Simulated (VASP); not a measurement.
Input of a VASP 6.6.1 run:

The input INCAR:

```
PREC = Accurate ; ENCUT = 520
EDIFF = 1E-6 ; ISMEAR = 0
SIGMA = 0.1 ; LREAL = F
LASPH = T ; NELM = 100
ALGO = Fast ; ISIF = 2
LWAVE = F ; LCHARG = F
GGA = PE ; NBANDS = 36
```

The input KPOINTS:

```
Automatic mesh
0
Gamma
  10 10 10
```

The input POSCAR:

```
MnSn3
1.0
    0.0000000000      3.7167177337      3.7167177337
    3.7167177337      0.0000000000      3.7167177337
    3.7167177337      3.7167177337      0.0000000000
Sn Mn
3 1
Direct
    0.2500000000      0.2500000000      0.2500000000
    0.7500000000      0.7500000000      0.7500000000
    0.5000000000      0.5000000000      0.5000000000
    0.0000000000      0.0000000000      0.0000000000
```

Potentials or basis: VASP PAW PBE potentials, release 64 (Sn_d, Mn_pv).

Run with:

```console
$ cat potpaw_PBE.64/Sn_d/POTCAR potpaw_PBE.64/Mn_pv/POTCAR > POTCAR
$ mpirun -np 1 vasp_std > vasp.out
```

(1) What does it give for the pressure?

(2) Estimate the band gap on the k mesh.

Results:

(1) -7.9 GPa.

(2) zero (an odd number of electrons rules out a gap without spin polarisation).

Caveat: the cell stands under tension; spin-orbit coupling is left out, which moves the levels of the heavy elements; the run has no spin polarisation.

Time and hardware: the PBE single point behind this (4 atoms in its input) took 4.3 min (wall time) on one MPI rank of AMD EPYC 9R14 (Zen 4). The host was shared with other jobs.
